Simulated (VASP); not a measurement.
# Ru (Pm-3n) in VASP: relaxation of cell and atoms with r2SCAN

Aim: the relaxation of cell and atoms of Ru with r2SCAN.

All numbers are computed with VASP 6.6.1; they aren't measurements. Logs are shortened: lines on timing, memory, paths and dates and some standing lists are left out, and cuts for length are marked.

## 1. The cell of the first run

The structure is cubic, space group Pm-3n (No. 223). The conventional cell has a = 4.790 Å, b = 4.790 Å, c = 4.790 Å, α = 90.00°, β = 90.00°, γ = 90.00°. Ru (site symmetry m-3) has 12 Ru at 2.68 Å within 3.5 Å. Ru (site symmetry -4m2) has 14 Ru at 2.39 to 2.93 Å within 3.2 Å.

## 2. Relaxation of cell and atoms, r2SCAN

Contents of POSCAR:

```
Ru
1.0
    4.7895706585      0.0000000000      0.0000000000
    0.0000000000      4.7895706585      0.0000000000
    0.0000000000      0.0000000000      4.7895706585
Ru
8
Direct
    0.5000000000      0.5000000000      0.5000000000
    0.0000000000      0.0000000000      0.0000000000
    0.2500000000      0.0000000000      0.5000000000
    0.5000000000      0.2500000000      0.0000000000
    0.5000000000      0.7500000000      0.0000000000
    0.7500000000      0.0000000000      0.5000000000
    0.0000000000      0.5000000000      0.7500000000
    0.0000000000      0.5000000000      0.2500000000
```

Contents of INCAR.step1:

```
SYSTEM = Ru
ALGO = Normal ; EDIFF = 1E-4
ENCUT = 600 ; GGA = PE
ISMEAR = 0 ; KPAR = 4
LASPH = .True. ; LCHARG = .False.
LREAL = .False. ; LWAVE = .True.
NELM = 60 ; PREC = Accurate
SIGMA = 0.1
```

Contents of INCAR.step2:

```
SYSTEM = Ru
ALGO = Normal ; EDIFF = 1E-6
EDIFFG = -0.01 ; ENCUT = 600
IBRION = 2 ; ISIF = 3
ISMEAR = 0 ; ISTART = 1
KPAR = 4 ; LASPH = .True.
LCHARG = .False. ; LMIXTAU = .True.
LREAL = .False. ; LWAVE = .False.
METAGGA = R2SCAN ; NELM = 60
NSW = 100 ; PREC = Accurate
SIGMA = 0.1
```

Contents of KPOINTS:

```
k-points
0
Gamma
  8 8 8
  0 0 0
```

Potentials or basis: VASP PAW PBE potentials, release 64 (Ru_pv).

Started as:

```bash
$ cat potpaw_PBE.64/Ru_pv/POTCAR > POTCAR
$ cp INCAR.step1 INCAR
$ mpirun -np 4 vasp_std > vasp.out
$ cp INCAR.step2 INCAR
$ mpirun -np 4 vasp_std > vasp.out
```

OUTCAR:

```text
SYSTEM = Ru
   EDIFF = 1E-6
   EDIFFG = -0.01
   ENCUT = 600
   IBRION = 2
   ISIF = 3
   ISMEAR = 0
   ISTART = 1
   LASPH = .True.
   LREAL = .False.
   METAGGA = R2SCAN
   NELM = 60
   NSW = 100
   PREC = Accurate

 ion  position               nearest neighbor table
   1  0.500  0.500  0.500-   3 2.68   4 2.68   5 2.68   6 2.68   7 2.68   8 2.68   4 2.68   5 2.68
                             3 2.68   6 2.68   7 2.68   8 2.68
   2  0.000  0.000  0.000-   3 2.68   4 2.68   5 2.68   6 2.68   7 2.68   8 2.68   3 2.68   6 2.68
                             7 2.68   8 2.68   4 2.68   5 2.68
   3  0.250  0.000  0.500-   6 2.39   6 2.39   1 2.68   2 2.68   1 2.68   2 2.68   8 2.93   5 2.93
                             4 2.93   5 2.93   4 2.93   7 2.93   8 2.93   7 2.93
   4  0.500  0.250  0.000-   5 2.39   5 2.39   1 2.68   1 2.68   2 2.68   2 2.68   8 2.93   3 2.93
                             3 2.93   6 2.93   6 2.93   7 2.93   7 2.93   8 2.93
   5  0.500  0.750  0.000-   4 2.39   4 2.39   1 2.68   1 2.68   2 2.68   2 2.68   8 2.93   3 2.93
                             3 2.93   6 2.93   6 2.93   7 2.93   7 2.93   8 2.93
   6  0.750  0.000  0.500-   3 2.39   3 2.39   1 2.68   2 2.68   1 2.68   2 2.68   8 2.93   4 2.93
                             4 2.93   5 2.93   5 2.93   7 2.93   8 2.93   7 2.93
   7  0.000  0.500  0.750-   8 2.39   8 2.39   1 2.68   2 2.68   2 2.68   1 2.68   3 2.93   4 2.93
                             5 2.93   3 2.93   6 2.93   6 2.93   4 2.93   5 2.93
   8  0.000  0.500  0.250-   7 2.39   7 2.39   1 2.68   2 2.68   2 2.68   1 2.68   3 2.93   4 2.93
                             5 2.93   3 2.93   6 2.93   6 2.93   4 2.93   5 2.93

  LATTYP: Found a simple cubic cell.
 ALAT       =     4.7895706585

  Lattice vectors:

 A1 = (   4.7895706585,   0.0000000000,   0.0000000000)
 A2 = (   0.0000000000,   4.7895706585,   0.0000000000)
 A3 = (   0.0000000000,   0.0000000000,   4.7895706585)

Analysis of symmetry for initial positions (statically):
=====================================================================
 Subroutine PRICEL returns:
 Original cell was already a primitive cell.

 Routine SETGRP: Setting up the symmetry group for a
 simple cubic supercell.

 Subroutine GETGRP returns: Found 48 space group operations
 (whereof 24 operations were pure point group operations)
 out of a pool of 48 trial point group operations.

The static configuration has the point symmetry T_h .
 The point group associated with its full space group is O_h .

Analysis of symmetry for dynamics (positions and initial velocities):
=====================================================================
 Subroutine PRICEL returns:
 Original cell was already a primitive cell.

 Routine SETGRP: Setting up the symmetry group for a
 simple cubic supercell.

 Subroutine GETGRP returns: Found 48 space group operations
 (whereof 24 operations were pure point group operations)
 out of a pool of 48 trial point group operations.

The dynamic configuration has the point symmetry T_h .
 The point group associated with its full space group is O_h .

 Subroutine INISYM returns: Found 48 space group operations
 (whereof 24 operations are pure point group operations),
 and found     1 'primitive' translations

----------------------------------------------------------------------------------------

                                     Primitive cell

  volume of cell :     109.8727

  direct lattice vectors                    reciprocal lattice vectors
     4.789570658  0.000000000  0.000000000     0.208786981  0.000000000  0.000000000
     0.000000000  4.789570658  0.000000000     0.000000000  0.208786981  0.000000000
     0.000000000  0.000000000  4.789570658     0.000000000  0.000000000  0.208786981

  length of vectors
     4.789570658  4.789570658  4.789570658     0.208786981  0.208786981  0.208786981

  position of ions in fractional coordinates (direct lattice)
     0.500000000  0.500000000  0.500000000
     0.000000000  0.000000000  0.000000000
     0.250000000  0.000000000  0.500000000
     0.500000000  0.250000000  0.000000000
     0.500000000  0.750000000  0.000000000
     0.750000000  0.000000000  0.500000000
     0.000000000  0.500000000  0.750000000
     0.000000000  0.500000000  0.250000000

  ion indices of the primitive-cell ions
   primitive index   ion index
                 1           1
                 2           2
                 3           3
                 4           4
                 5           5
                 6           6
                 7           7
                 8           8

----------------------------------------------------------------------------------------

 KPOINTS: k-points

Automatic generation of k-mesh.
 Grid dimensions read from file:
 generate k-points for:    8    8    8

 Generating k-lattice:

  Cartesian coordinates                     Fractional coordinates (reciprocal lattice)
     0.026098373  0.000000000  0.000000000     0.125000000  0.000000000  0.000000000
     0.000000000  0.026098373  0.000000000     0.000000000  0.125000000  0.000000000
     0.000000000  0.000000000  0.026098373     0.000000000  0.000000000  0.125000000

  Length of vectors
     0.026098373  0.026098373  0.026098373

  Shift w.r.t. Gamma in fractional coordinates (k-lattice)
     0.000000000  0.000000000  0.000000000

 Subroutine IBZKPT returns following result:
 ===========================================

 Found     35 irreducible k-points:

 Following reciprocal coordinates:
            Coordinates               Weight
  0.000000  0.000000  0.000000      1.000000
  0.125000  0.000000  0.000000      6.000000
  0.250000  0.000000  0.000000      6.000000
  0.375000  0.000000  0.000000      6.000000
  0.500000  0.000000  0.000000      3.000000
  0.125000  0.125000  0.000000     12.000000
[... 16 lines left out ...]
  0.375000  0.375000  0.125000     24.000000
  0.500000  0.375000  0.125000     24.000000
 [... further k-points ...]
   k-points           NKPTS =     35   k-points in BZ     NKDIM =     35   number of bands    NBANDS=     67
   number of dos      NEDOS =    301   number of ions     NIONS =      8
   total plane-waves  NPLWV =  64000
   dimension x,y,z NGX =    40 NGY =   40 NGZ =   40
   dimension x,y,z NGXF=    80 NGYF=   80 NGZF=   80
   ions per type =               8
   NGX,Y,Z   is equivalent  to a cutoff of  13.88, 13.88, 13.88 a.u.
   NGXF,Y,Z  is equivalent  to a cutoff of  27.77, 27.77, 27.77 a.u.
 SYSTEM =  Ru
   PREC   = accura    normal or accurate (medium, high low for compatibility)
   ISTART =      1    job   : 0-new  1-cont  2-samecut
   ICHARG =      0    charge: 1-file 2-atom 10-const
   ISPIN  =      1    spin polarized calculation?
   LNONCOLLINEAR =      F non collinear calculations
   LSORBIT =      F    spin-orbit coupling
   LASPH  =      T    aspherical Exc in radial PAW
   ENCUT  =  600.0 eV  44.10 Ry    6.64 a.u.   9.57  9.57  9.57*2*pi/ulx,y,z
   NELM   =     60;   NELMIN=  2; NELMDL=  0     # of ELM steps
   EDIFF  = 0.1E-05   stopping-criterion for ELM
   LREAL  =      F    real-space projection
   EDIFFG = -.1E-01   stopping-criterion for IOM
   NSW    =    100    number of steps for IOM
   IBRION =      2    ionic relax: 0-MD 1-quasi-New 2-CG
   NFREE  =      1    steps in history (QN), initial steepest desc. (CG)
   ISIF   =      3    stress and relaxation
   ISYM   =      2    0-nonsym 1-usesym 2-fastsym
   POTIM  = 0.5000    time-step for ionic-motion
   TEBEG  =    0.0;   TEEND  =   0.0 temperature during run
   PSTRESS=    0.0 pullay stress
   NELECT =     112.0000    total number of electrons
   NUPDOWN=      -1.0000    fix difference up-down
   EMIN   =  10.00;   EMAX   =-10.00  energy-range for DOS
   EFERMI =   0.00;   METHOD = LEGACY
   ISMEAR =     0;   SIGMA  =   0.10  broadening in eV -4-tet -1-fermi 0-gaus
   EFERMI_NEDOS =   21; number of points for ismear=-14 and -15
   IALGO  =     38    algorithm
   IMIX   =      4    mixing-type and parameters
     AMIX     =   0.40;   BMIX     =  1.00
     AMIX_MAG =   1.60;   BMIX_MAG =  1.00
  volume/ion in A,a.u.               =      13.73        92.68
  Fermi-wavevector in a.u.,A,eV,Ry     =   1.647597  3.113506 36.934035  2.714575
  Thomas-Fermi vector in A             =   2.737029
   LORBIT       =      0    0 simple, 1 ext, 2 COOP (PROOUT), +10 PAW based schemes
   METAGGA = R2SCAN    functional components
   LHFCALC =     F    Hartree Fock is set to
   AEXX    =    0.0000 exact exchange contribution
   IVDW    =     0    specifies the selected vdW correction
   LEPSILON=     F    determine dielectric tensor
   LRPA    =     F    only Hartree local field effects (RPA)
 conjugate gradient relaxation of ions
 non-spin polarized calculation
 Gauss-broadening in eV      SIGMA  =   0.10
  energy-cutoff  :      600.00
  volume of cell :      109.87
 maximum number of plane-waves:      3743
 NGX is ok and might be reduce to    40

--------------------------------------- Ionic step        1  -------------------------------------------

 number of electron     112.0000032 magnetization

 Free energy of the ion-electron system (eV)
  ---------------------------------------------------
  ext. energy  EPLUGINS =         0.00000000
  ---------------------------------------------------
  free energy    TOTEN  =      -200.14370786 eV

  energy without entropy =     -200.09358762  energy(sigma->0) =     -200.11864774

------------------------ aborting loop because EDIFF is reached ----------------------------------------

  FORCE on cell =-STRESS in cart. coord.  units (eV):
  Direction    XX          YY          ZZ          XY          YZ          ZX
  --------------------------------------------------------------------------------------
  -------------------------------------------------------------------------------------
  Total        3.9612298      3.9612298      3.9612298     -0.0000000     -0.0000000      0.0000000
  in kB       57.7631504     57.7631504     57.7631504     -0.0000000     -0.0000000      0.0000000
  external PRESSURE =      57.7631504 kB  Pullay stress =       0.0000000 kB
[... 111 lines left out ...]
  energy  without entropy=     -200.1265443448  energy(sigma->0) =     -200.15258329

--------------------------------------- Ionic step        4  -------------------------------------------

 number of electron     112.0000026 magnetization

 Free energy of the ion-electron system (eV)
  ---------------------------------------------------
  ext. energy  EPLUGINS =         0.00000000
  ---------------------------------------------------
  free energy    TOTEN  =      -200.17863759 eV

  energy without entropy =     -200.12660032  energy(sigma->0) =     -200.15261896

 E-fermi :  12.3203     XC(G=0): -15.1704

 val. band max:       12.2856135955   @ k =   0.5000   0.2500   0.0000
 cond. band min:      12.3336140419   @ k =   0.2500   0.0000   0.0000
 fundamental gap:      0.0480004463
 Fermi energy:        12.3202851168

 k-point     1 :       0.0000    0.0000    0.0000
  band No.  band energies     occupation
      1     -33.1157      2.00000
      2     -33.1157      2.00000
      3     -32.9936      2.00000
      4     -32.4709      2.00000
      5     -32.4709      2.00000
      6     -32.4709      2.00000
[... 1669 lines left out ...]
     66      14.2823      0.00000
     67      14.4458      0.00000

 [... further k-points ...]

------------------------ aborting loop because EDIFF is reached ----------------------------------------

  FORCE on cell =-STRESS in cart. coord.  units (eV):
  Direction    XX          YY          ZZ          XY          YZ          ZX
  --------------------------------------------------------------------------------------
  -------------------------------------------------------------------------------------
  Total        0.0107273      0.0107273      0.0107273      0.0000000     -0.0000000     -0.0000000
  in kB        0.1536778      0.1536778      0.1536778      0.0000000     -0.0000000     -0.0000000
  external PRESSURE =       0.1536778 kB  Pullay stress =       0.0000000 kB
[... 23 lines left out ...]
  FREE ENERGIE OF THE ION-ELECTRON SYSTEM (eV)
  ---------------------------------------------------
  free  energy   TOTEN  =      -200.1786375921 eV

  energy  without entropy=     -200.1266003226  energy(sigma->0) =     -200.15261896

 reached required accuracy - stopping structural energy minimisation
```

Wall time 7 min (4 MPI ranks of Intel Xeon 6975P-C (Granite Rapids), shared host); peak memory 0.4 GiB.

Results:

- Free energy: -200.1786 eV
- Relaxed volume: 13.98 Å³/atom
- Relaxed cell: a = 4.818 Å, b = 4.818 Å, c = 4.818 Å, α = 90.00°, β = 90.00°, γ = 90.00°
- Space group after relaxing (to 0.1 Å): Pm-3n (No. 223)
- Energy gained by relaxing: 4.4 meV/atom
- Ionic steps: 4
- Pressure after relaxing: 0.0 GPa
- Band gap on the k mesh: zero (bands 56 and 57 overlap by 0.88 eV)

Step by step:
| step | energy change (eV) | largest force (eV/Å) | pressure (GPa) | volume (Å³) |
| --- | --- | --- | --- | --- |
| 1 | 0.0000 | 0.0000 | 5.78 | 109.87 |
| 2 | 0.2574 | 0.0000 | -14.57 | 117.94 |
| 3 | -0.0349 | 0.0000 | -0.12 | 111.88 |
| 4 | -0.0349 | 0.0000 | 0.02 | 111.84 |

Final structure:
```
Ru
1.0
     4.81796    0.00000    0.00000
     0.00000    4.81796    0.00000
     0.00000    0.00000    4.81796
Ru
8
Direct
  0.50000 0.50000 0.50000
  0.00000 0.00000 0.00000
  0.25000 0.00000 0.50000
  0.50000 0.25000 0.00000
  0.50000 0.75000 0.00000
  0.75000 0.00000 0.50000
  0.00000 0.50000 0.75000
  0.00000 0.50000 0.25000
```

Caveat: the PAW data sets were made with another functional, which shifts forces and pressure a little.

The gap in the log of VASP goes by the Fermi energy; the results here count the filled bands.